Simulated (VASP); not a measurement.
Wanted: the native input for a VASP 6.6.1 run.

```
Task                   : relaxation of cell and atoms
Functional             : PBE
Potentials or basis    : VASP PAW PBE potentials, release 64 (Rb_sv, Zn)
Cutoff                 : 500 eV
k mesh                 : 3 × 3 × 3
Occupations            : gaussian, width 0.2 eV
Spin                   : no spin polarisation
Dipole correction      : no
Further INCAR settings : ALGO = Normal; EDIFF = 1e-07; IBRION = 2; EDIFFG = -0.08; NSW = 36; ISIF = 3
```

The structure of Rb3Zn2 lies in POSCAR:

```
Rb3Zn2
1.0
    5.3588404600      0.0000000000      0.0000000000
    0.0000000000      5.3588404600      0.0000000000
    0.0000000000      0.0000000000      5.3588404600
Rb Zn
3 2
Direct
    0.5000000000      0.0000000000      0.0000000000
    0.0000000000      0.5000000000      0.0000000000
    0.0000000000      0.0000000000      0.5000000000
    0.5000000000      0.5000000000      0.5000000000
    0.0000000000      0.0000000000      0.0000000000
```

The cell was generated, and may not be a known phase.

The input as run:

INCAR

```
PREC = Accurate
ENCUT = 500
EDIFF = 1E-7
ISMEAR = 0
SIGMA = 0.2
LREAL = F
LASPH = T
NELM = 120
ALGO = Normal
ISIF = 3
LWAVE = F
LCHARG = F
GGA = PE
IBRION = 2
NSW = 36
EDIFFG = -0.08
GGA_COMPAT = F
NELMIN = 4
```

KPOINTS

```
Automatic mesh
0
Gamma
  3 3 3
```

Potentials or basis: VASP PAW PBE potentials, release 64 (Rb_sv, Zn).

Command:

```console
$ cat potpaw_PBE.64/Rb_sv/POTCAR potpaw_PBE.64/Zn/POTCAR > POTCAR
$ mpirun -np 1 vasp_std > vasp.out
```

It gave:

The relaxed volume is 66.50 Å³/atom, the relaxed cell is a = 6.928 Å, b = 6.928 Å, c = 6.928 Å, α = 90.00°, β = 90.00°, γ = 90.00° and the space group after relaxing (to 0.1 Å) is Pm-3m (No. 221). The energy gained by relaxing is 785.6 meV/atom and the ionic steps are 5. The pressure after relaxing is 0.0 GPa and the band gap on the k mesh is zero (an odd number of electrons rules out a gap without spin polarisation).

Caveat: the k points lie up to 0.30 Å⁻¹ apart in the final cell, too coarse for converged energies and pressures of a metal; the volume moved by over 15 % at a fixed basis, so the end points are rough.

Wall time 2.9 min on 1 thread of Intel Xeon 8481C (shared host), peak memory 0.24 GiB.
